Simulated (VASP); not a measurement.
The system is Bi2Te3.

```
CELL_PARAMETERS angstrom
2.14823 1.24028 9.95815
-2.14823 1.24028 9.95815
0.00000 -2.48057 9.95815
ATOMIC_POSITIONS crystal
Bi 0.60000 0.60000 0.60000
Bi 0.40000 0.40000 0.40000
Te 0.79050 0.79050 0.79050
Te 0.20950 0.20950 0.20950
Te 0.00000 0.00000 0.00000
```

Base run:

* Program: VASP 6.6.1
* Functional: PBE
* Dispersion: D4
* Potentials or basis: VASP PAW PBE potentials, release 64 (Bi_d, Te)
* Cutoff: 520 eV
* k mesh: 7 × 7 × 7
* Occupations: fermi-dirac, width 0.05 eV
* Spin: no spin polarisation

Its results: band gap on the k mesh 0.24 eV; pressure 3.3 GPa; largest force 0.379 eV/Å.

Task: The run is repeated on the same cell with these changes: dispersion from D4 to none. What comes out?

Result: Band gap on the k mesh 0.24 eV; pressure 5.8 GPa; largest force 0.392 eV/Å.

Dispersion adds attraction, which lowers the pressure at fixed volume and, as a term added to the energy, leaves the levels alone.

Caveats: the cell stands under pressure; spin-orbit coupling is left out, which moves the levels of the heavy elements.

A k mesh can miss the band edges.

Wall time of the runs with 5 atoms in the input: PBE single point, 10 min on one MPI rank of Intel Xeon 6975P-C (Granite Rapids); PBE+D4 single point, 18 min on one MPI rank of AMD EPYC 7R13 (Zen 3). Launch command: `mpirun -np 1 vasp_std > vasp.out`. Each time covers all that its run computed. The hosts were shared, so the times are rough.
